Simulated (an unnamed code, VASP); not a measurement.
YNb2O5: VASP beside the unnamed code

```
Y Nb O
1.0
     7.48048    0.00000    0.00000
    -3.74024    6.47828    0.00000
     0.00000    0.00000    4.32239
Y Nb O
1 2 5
Cartesian
  0.0000 0.0000 0.0000
  0.0000 4.3189 2.1612
  3.7402 2.1594 2.1612
  0.0000 4.3189 0.0000
  -1.8701 3.2391 2.1612
  1.8701 3.2391 2.1612
  3.7402 0.0000 2.1612
  3.7402 2.1594 0.0000
```

Alike in both runs: task relaxation of cell and atoms; functional PBE; k mesh 3 × 3 × 4; occupations gaussian, width 0.1 eV; collinear spin.

```csv
,VASP,unnamed code
version,VASP 6.6.1,unnamed code
potentials or method,"VASP PAW PBE potentials, release 64 (Y_sv, Nb_sv, O), cutoff 600 eV","scalar-relativistic, plane waves, PAW"
valence electrons in the cell,67,67
```

```tsv
	VASP	unnamed code	unnamed code less VASP
gap on the k mesh at the Fermi level, each at its own relaxed structure (eV)	none	none	-
net moment per atom (μB)	0.00	0.00	0.000
relaxed volume (Å³/atom)	18.64	18.69	+0.045
relaxed cell length with the largest relative difference (Å)	6.633	6.640	+0.0074
```

A gap of «none» marks a metal or a gap that the smearing closes. The unnamed code's warnings: no starting moments.

The k mesh is coarse, so the values compare programs but aren't converged. Noted on VASP's run: the volume moved by over 15 %.

Cost of the runs:

- unnamed code: 112 s of wall time on 1 thread of an Intel Xeon at 2.7 GHz, started by `dft run input.yaml --threads 1 --pin off --max-ram 2560MiB --backend cpu --events-out ev --progress --plain --runs-dir out`.

Each time is that of a single run on a host shared with other jobs, which can slow it. The unnamed code's time covers its whole relaxation, of 8 steps. The unnamed code was a development build. These times show the scale of the cost.
